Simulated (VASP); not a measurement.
# K31S17 (a cell with a defect) in VASP: single point with PBE

Aim: the single point of K31S17 (a cell with a defect) with PBE.

Everything below comes from runs of VASP 6.6.1. Logs are shortened: lines on timing, memory, paths and dates and some standing lists are left out, and cuts for length are marked.

### 1 The cell of the first run

The cell holds a defect, 48 atoms: a = 12.925 Å, b = 12.925 Å, c = 12.925 Å, α = 109.47°, β = 109.47°, γ = 109.47°.

### 2 Single point, PBE

The input, INCAR:

```
PREC = Accurate ; ENCUT = 400
EDIFF = 1E-6 ; ISMEAR = 0
SIGMA = 0.01 ; LREAL = Auto
LASPH = T ; NELM = 120
ALGO = Normal ; ISIF = 2
LWAVE = F ; LCHARG = T
GGA = PE ; LELF = T
LVHAR = T ; NBANDS = 220
NELECT = 380.0 ; GGA_COMPAT = F
```

The input, KPOINTS:

```
Automatic mesh
0
Gamma
  2 2 2
  0.5 0.5 0.5
```

The input, POSCAR:

```
K31S17
1.0
    7.4620778879      7.4620778879      7.4620778879
   -7.4620778879      7.4620778879     -7.4620778879
   -7.4620778879     -7.4620778879      7.4620778879
S K
17 31
Direct
    0.7500000000      0.0000000000      0.0000000000
    0.4981017452      0.2482309260      0.2482309260
    0.5017690740      0.0000000000      0.4998708192
    0.7500000000      0.0000000000      0.2373062299
    0.5126937701      0.7626937701      0.7626937701
    0.7500000000      0.7517690740      0.4998708192
   -0.0017690740      0.7481017452      0.2482309260
    0.5017690740      0.4998708192      0.0000000000
    0.7500000000      0.4998708192      0.7517690740
    0.0018982548      0.5001291808      0.5001291808
    0.2501291808      0.5001291808      0.2518982548
    0.7500000000      0.2373062299      0.0000000000
   -0.0017690740      0.2482309260      0.7481017452
    0.2501291808      0.2518982548      0.5001291808
   -0.0126937701      0.0000000000      0.0000000000
    0.2498708192      0.0000000000      0.7517690740
    0.2498708192      0.7517690740      0.0000000000
    0.7500000000      0.7455104554      0.2477766847
   -0.0022233153      0.7455104554      0.0000000000
    0.7500000000      0.5000000000      0.5000000000
    0.0044895446      0.5022662292      0.2544895446
    0.2500000000      0.5000000000      0.0000000000
    0.7500000000      0.2477766847      0.7455104554
    0.0044895446      0.2544895446      0.5022662292
    0.2522662292      0.2544895446      0.2544895446
    0.4955104554      0.2477766847      0.0000000000
   -0.0022233153      0.0000000000      0.7455104554
    0.2500000000      0.0000000000      0.5000000000
    0.4955104554      0.0000000000      0.2477766847
    0.2477337708      0.7522233153      0.7522233153
    0.5022233153      0.7522233153      0.4977337708
    0.5022233153      0.4977337708      0.7522233153
    0.2498070763      0.0000000000      0.0000000000
    0.2500000000      0.7500000000      0.2500000000
    0.5064376922      0.7564376922      0.0000000000
    0.2501929237      0.5001929237      0.5001929237
    0.5000000000      0.5000000000      0.2500000000
    0.7500000000      0.4998070763      0.0000000000
    0.2500000000      0.2500000000      0.7500000000
    0.5000000000      0.2500000000      0.5000000000
    0.7500000000      0.2435623078      0.2435623078
   -0.0064376922      0.2435623078      0.0000000000
    0.5064376922      0.0000000000      0.7564376922
    0.7500000000      0.0000000000      0.4998070763
   -0.0064376922      0.0000000000      0.2435623078
    0.7500000000      0.7564376922      0.7564376922
    0.0000000000      0.7500000000      0.5000000000
    0.0000000000      0.5000000000      0.7500000000
```

Potentials or basis: VASP PAW PBE potentials, release 64 (S, K_sv).

Command:

```console
$ cat potpaw_PBE.64/S/POTCAR potpaw_PBE.64/K_sv/POTCAR > POTCAR
$ mpirun -np 1 vasp_std > vasp.out
```

OUTCAR:

```text
PREC = Accurate
   ENCUT = 400
   EDIFF = 1E-6
   ISMEAR = 0
   LREAL = Auto
   LASPH = T
   NELM = 120
   ISIF = 2
   GGA = PE
   NELECT = 380.0

 ion  position               nearest neighbor table
   1  0.750  0.000  0.000-
   2  0.498  0.248  0.248-  26 3.20  29 3.20  33 3.21  25 3.23  37 3.24  40 3.24  20 3.25  41 3.30

   3  0.502  0.000  0.500-  23 3.20  31 3.20  44 3.21  29 3.23  40 3.24  34 3.24  28 3.25  43 3.30

   4  0.750  0.000  0.237-  45 3.12  41 3.12  35 3.12
   5  0.513  0.763  0.763-  43 3.12  35 3.12  46 3.12
   6  0.750  0.752  0.500-  27 3.20  31 3.20  44 3.21  18 3.23  37 3.24  47 3.24  20 3.25  46 3.30

   7  0.998  0.748  0.248-  18 3.20  19 3.20  38 3.21  21 3.23  34 3.24  47 3.24  28 3.25  45 3.30

   8  0.502  0.500  0.000-  18 3.20  32 3.20  38 3.21  26 3.23  39 3.24  37 3.24  22 3.25  35 3.30

   9  0.750  0.500  0.752-  19 3.20  32 3.20  38 3.21  23 3.23  40 3.24  48 3.24  20 3.25  46 3.30

  10  0.002  0.500  0.500-  21 3.20  24 3.20  36 3.21  30 3.23  47 3.24  48 3.24  20 3.25  41 3.30

  11  0.250  0.500  0.252-  21 3.20  25 3.20  36 3.21  31 3.23  34 3.24  37 3.24  22 3.25  42 3.30

  12  0.750  0.237  0.000-  43 3.12  42 3.12  41 3.12
  13  0.998  0.248  0.748-  23 3.20  27 3.20  44 3.21  24 3.23  39 3.24  48 3.24  22 3.25  42 3.30
[... 58 lines left out ...]
  43  0.506  0.000  0.756-   5 3.12  12 3.12   3 3.30  16 3.30  30 3.75  31 3.75  23 3.75  26 3.75

  44  0.750  0.000  0.500-   3 3.21   6 3.21  13 3.21  23 3.68  27 3.68  31 3.68  29 3.78  18 3.78
                            24 3.78
  45  0.994  0.000  0.244-   4 3.12  15 3.12   7 3.30  14 3.30  24 3.75  25 3.75  18 3.75  19 3.75

  46  0.750  0.756  0.756-   5 3.12  15 3.12   9 3.30   6 3.30  31 3.75  32 3.75  19 3.75  27 3.75

  47  0.000  0.750  0.500-  10 3.24   6 3.24  16 3.24   7 3.24  18 3.71  27 3.71  30 3.71  21 3.71
                            28 3.73  20 3.73
  48  0.000  0.500  0.750-  10 3.24  17 3.24   9 3.24  13 3.24  19 3.71  23 3.71  30 3.71  24 3.71
                            22 3.73  20 3.73

  LATTYP: Found a body centered cubic cell.
 ALAT       =    14.9241557758

  Lattice vectors:

 A1 = (   7.4620778879,   7.4620778879,   7.4620778879)
 A2 = (  -7.4620778879,   7.4620778879,  -7.4620778879)
 A3 = (  -7.4620778879,  -7.4620778879,   7.4620778879)

Analysis of symmetry for initial positions (statically):
=====================================================================
 Subroutine PRICEL returns:
 Original cell was already a primitive cell.

 Routine SETGRP: Setting up the symmetry group for a
 body centered cubic supercell.

 Subroutine GETGRP returns: Found 24 space group operations
 (whereof  6 operations were pure point group operations)
 out of a pool of 48 trial point group operations.

The static configuration has the point symmetry C_3v.
 The point group associated with its full space group is T_d .

Analysis of symmetry for dynamics (positions and initial velocities):
=====================================================================
 Subroutine PRICEL returns:
 Original cell was already a primitive cell.

 Routine SETGRP: Setting up the symmetry group for a
 body centered cubic supercell.

 Subroutine GETGRP returns: Found 24 space group operations
 (whereof  6 operations were pure point group operations)
 out of a pool of 48 trial point group operations.

The dynamic configuration has the point symmetry C_3v.
 The point group associated with its full space group is T_d .

 Subroutine INISYM returns: Found 24 space group operations
 (whereof  6 operations are pure point group operations),
 and found     1 'primitive' translations

----------------------------------------------------------------------------------------

                                     Primitive cell

  volume of cell :    1662.0318

  direct lattice vectors                    reciprocal lattice vectors
     7.462077888  7.462077888  7.462077888     0.000000000  0.067005465  0.067005465
    -7.462077888  7.462077888 -7.462077888    -0.067005465  0.067005465  0.000000000
    -7.462077888 -7.462077888  7.462077888    -0.067005465  0.000000000  0.067005465

  length of vectors
    12.924698032 12.924698032 12.924698032     0.094760038  0.094760038  0.094760038

  position of ions in fractional coordinates (direct lattice)
     0.750000000  0.000000000  0.000000000
     0.498101745  0.248230926  0.248230926
     0.501769074  0.000000000  0.499870819
     0.750000000  0.000000000  0.237306230
     0.512693770  0.762693770  0.762693770
     0.750000000  0.751769074  0.499870819
[... 40 lines left out ...]
     0.000000000  0.750000000  0.500000000
     0.000000000  0.500000000  0.750000000

  ion indices of the primitive-cell ions
   primitive index   ion index
                 1           1
                 2           2
                 3           3
                 4           4
                 5           5
                 6           6
[... 40 lines left out ...]
                47          47
                48          48

----------------------------------------------------------------------------------------

 KPOINTS: Automatic mesh

Automatic generation of k-mesh.
 Grid dimensions read from file:
 generate k-points for:    2    2    2

 Generating k-lattice:

  Cartesian coordinates                     Fractional coordinates (reciprocal lattice)
     0.000000000  0.033502733  0.033502733     0.500000000  0.000000000  0.000000000
    -0.033502733  0.033502733  0.000000000     0.000000000  0.500000000  0.000000000
    -0.033502733  0.000000000  0.033502733     0.000000000  0.000000000  0.500000000

  Length of vectors
     0.047380019  0.047380019  0.047380019

  Shift w.r.t. Gamma in fractional coordinates (k-lattice)
     0.500000000  0.500000000  0.500000000

 Subroutine IBZKPT returns following result:
 ===========================================

 Found      2 irreducible k-points:

 Following reciprocal coordinates:
            Coordinates               Weight
  0.250000  0.250000  0.250000      2.000000
 -0.250000  0.250000  0.250000      6.000000
   k-points           NKPTS =      2   k-points in BZ     NKDIM =      2   number of bands    NBANDS=    220
   number of dos      NEDOS =    301   number of ions     NIONS =     48
   total plane-waves  NPLWV = 592704
   dimension x,y,z NGX =    84 NGY =   84 NGZ =   84
   dimension x,y,z NGXF=   168 NGYF=  168 NGZF=  168
   ions per type =              17  31
   NGX,Y,Z   is equivalent  to a cutoff of  10.80, 10.80, 10.80 a.u.
   NGXF,Y,Z  is equivalent  to a cutoff of  21.61, 21.61, 21.61 a.u.
 SYSTEM =  unknown system
   PREC   = accura    normal or accurate (medium, high low for compatibility)
   ISTART =      0    job   : 0-new  1-cont  2-samecut
   ICHARG =      2    charge: 1-file 2-atom 10-const
   ISPIN  =      1    spin polarized calculation?
   LNONCOLLINEAR =      F non collinear calculations
   LSORBIT =      F    spin-orbit coupling
   LASPH  =      T    aspherical Exc in radial PAW
   ENCUT  =  400.0 eV  29.40 Ry    5.42 a.u.  21.08 21.08 21.08*2*pi/ulx,y,z
   NELM   =    120;   NELMIN=  2; NELMDL= -5     # of ELM steps
   EDIFF  = 0.1E-05   stopping-criterion for ELM
   LREAL  =      T    real-space projection
   EDIFFG = 0.1E-04   stopping-criterion for IOM
   NSW    =      0    number of steps for IOM
   IBRION =     -1    ionic relax: 0-MD 1-quasi-New 2-CG
   NFREE  =      0    steps in history (QN), initial steepest desc. (CG)
   ISIF   =      2    stress and relaxation
   ISYM   =      2    0-nonsym 1-usesym 2-fastsym
   POTIM  = 0.5000    time-step for ionic-motion
   TEBEG  =    0.0;   TEEND  =   0.0 temperature during run
   PSTRESS=    0.0 pullay stress
   NELECT =     380.0000    total number of electrons
   NUPDOWN=      -1.0000    fix difference up-down
   EMIN   =  10.00;   EMAX   =-10.00  energy-range for DOS
   EFERMI =   0.00;   METHOD = LEGACY
   ISMEAR =     0;   SIGMA  =   0.01  broadening in eV -4-tet -1-fermi 0-gaus
   EFERMI_NEDOS =   21; number of points for ismear=-14 and -15
   IALGO  =     38    algorithm
   IMIX   =      4    mixing-type and parameters
     AMIX     =   0.40;   BMIX     =  1.00
     AMIX_MAG =   1.60;   BMIX_MAG =  1.00
  volume/ion in A,a.u.               =      34.63       233.67
  Fermi-wavevector in a.u.,A,eV,Ry     =   1.001051  1.891712 13.634444  1.002103
  Thomas-Fermi vector in A             =   2.133448
   LORBIT       =      0    0 simple, 1 ext, 2 COOP (PROOUT), +10 PAW based schemes
   GGA     = PE    functional components
   LHFCALC =     F    Hartree Fock is set to
   AEXX    =    0.0000 exact exchange contribution
   IVDW    =     0    specifies the selected vdW correction
   LEPSILON=     F    determine dielectric tensor
   LRPA    =     F    only Hartree local field effects (RPA)
 non-spin polarized calculation
 Gauss-broadening in eV      SIGMA  =   0.01
  energy-cutoff  :      400.00
  volume of cell :     1662.03
 maximum number of plane-waves:     30280
   NGX = 43   NGY = 43   NGZ = 43

 number of electron     379.9999957 magnetization

 Free energy of the ion-electron system (eV)
  ---------------------------------------------------
  ext. energy  EPLUGINS =         0.00000000
  ---------------------------------------------------
  free energy    TOTEN  =      -149.43841310 eV

  energy without entropy =     -149.42375787  energy(sigma->0) =     -149.43108549

 E-fermi :   0.1267     XC(G=0):  -7.2273

 val. band max:        0.1266728460   @ k =  -0.2500   0.2500   0.2500
 cond. band min:       0.1288979357   @ k =   0.2500   0.2500   0.2500
 fundamental gap:      0.0022250898
 Fermi energy:         0.1267011370

 k-point     1 :       0.2500    0.2500    0.2500
  band No.  band energies     occupation
      1     -29.7865      2.00000
      2     -29.7865      2.00000
      3     -29.7865      2.00000
      4     -29.7865      2.00000
      5     -29.6581      2.00000
      6     -29.6581      2.00000
[... 194 lines left out ...]
    201       3.5303      0.00000
    202       3.5540      0.00000

 k-point     2 :      -0.2500    0.2500    0.2500
  band No.  band energies     occupation
      1     -29.7877      2.00000
      2     -29.7865      2.00000
      3     -29.7865      2.00000
      4     -29.7853      2.00000
      5     -29.6590      2.00000
      6     -29.6590      2.00000
[... 194 lines left out ...]
    201       3.5585      0.00000
    202       3.6245      0.00000
 [bands above 202 left out]

------------------------ aborting loop because EDIFF is reached ----------------------------------------

  FORCE on cell =-STRESS in cart. coord.  units (eV):
  Direction    XX          YY          ZZ          XY          YZ          ZX
  --------------------------------------------------------------------------------------
  -------------------------------------------------------------------------------------
  Total       -4.9106154     -4.9106154     -4.9106154      0.0000000      0.0000000      0.0000000
  in kB       -4.7337703     -4.7337703     -4.7337703      0.0000000      0.0000000      0.0000000
  external PRESSURE =      -4.7337703 kB  Pullay stress =       0.0000000 kB

 VOLUME and BASIS-vectors are now :
 -----------------------------------------------------------------------------
  energy-cutoff  :      400.00
  volume of cell :     1662.03
      direct lattice vectors                 reciprocal lattice vectors
     7.462077888  7.462077888  7.462077888     0.000000000  0.067005465  0.067005465
    -7.462077888  7.462077888 -7.462077888    -0.067005465  0.067005465  0.000000000
    -7.462077888 -7.462077888  7.462077888    -0.067005465  0.000000000  0.067005465

 POSITION                                       TOTAL-FORCE (eV/Angst)
 -----------------------------------------------------------------------------------
      5.59656      5.59656      5.59656         0.000000     -0.000000      0.000000
      0.01224      3.71687      3.71687        -0.005737     -0.002876     -0.002876
      0.01416      0.01416      7.47431         0.002876      0.002876     -0.005737
      3.82576      3.82576      7.36736        -0.007611     -0.007611      0.007611
     -7.55680      3.82576      3.82576         0.007611     -0.007611     -0.007611
     -3.74328      7.47624      3.71687         0.005737      0.002876     -0.002876
[... 40 lines left out ...]
     -9.32760      1.86552     -1.86552         0.000000     -0.000000      0.000000
     -9.32760     -1.86552      1.86552         0.000000     -0.000000      0.000000
 -----------------------------------------------------------------------------------
    total drift:                               -0.000014      0.000020      0.000014

  FREE ENERGIE OF THE ION-ELECTRON SYSTEM (eV)
  ---------------------------------------------------
  free  energy   TOTEN  =      -149.4384130972 eV

  energy  without entropy=     -149.4237578748  energy(sigma->0) =     -149.43108549
```

It took 15 min on 1 thread of Oxide Virtual Turin-like, shared host; peak memory 1.2 GiB.

Results:

| Quantity | Value |
| --- | --- |
| Free energy | -149.4384 eV |
| Largest force | 0.013 eV/Å |

Forces on the atoms (eV/Å):
```
S    0.000  0.000  0.000
S   -0.006 -0.003 -0.003
S    0.003  0.003 -0.006
S   -0.008 -0.008  0.008
S    0.008 -0.008 -0.008
S    0.006  0.003 -0.003
S    0.003 -0.003  0.006
S    0.003 -0.006  0.003
S    0.006 -0.003  0.003
S   -0.006  0.003  0.003
S   -0.003  0.006  0.003
S   -0.008  0.008 -0.008
S    0.003  0.006 -0.003
S   -0.003  0.003  0.006
S    0.008  0.008  0.008
S   -0.003 -0.003 -0.006
S   -0.003 -0.006 -0.003
K   -0.003  0.003 -0.003
K   -0.003  0.003 -0.003
K    0.000  0.000  0.000
K    0.003 -0.003 -0.003
K    0.000  0.000  0.000
K   -0.003 -0.003  0.003
K    0.003 -0.003 -0.003
K    0.003 -0.003 -0.003
K    0.003  0.003  0.003
K   -0.003 -0.003  0.003
K    0.000  0.000  0.000
K    0.003  0.003  0.003
K    0.003  0.003  0.003
K   -0.003 -0.003  0.003
K   -0.003  0.003 -0.003
K    0.000  0.000  0.000
K    0.000  0.000  0.000
K    0.000  0.000  0.000
K    0.000  0.000  0.000
K    0.000  0.000  0.000
K    0.000  0.000  0.000
K    0.000  0.000  0.000
K    0.000  0.000  0.000
K    0.000  0.000  0.000
K    0.000  0.000  0.000
K    0.000  0.000  0.000
K    0.000  0.000  0.000
K    0.000  0.000  0.000
K    0.000  0.000  0.000
K    0.000  0.000  0.000
K    0.000  0.000  0.000
```

Caveat: the cell carries a net charge on a neutralising background, which shifts energy and pressure; the cell is charged against a uniform background, so pressure and absolute levels hang on convention.
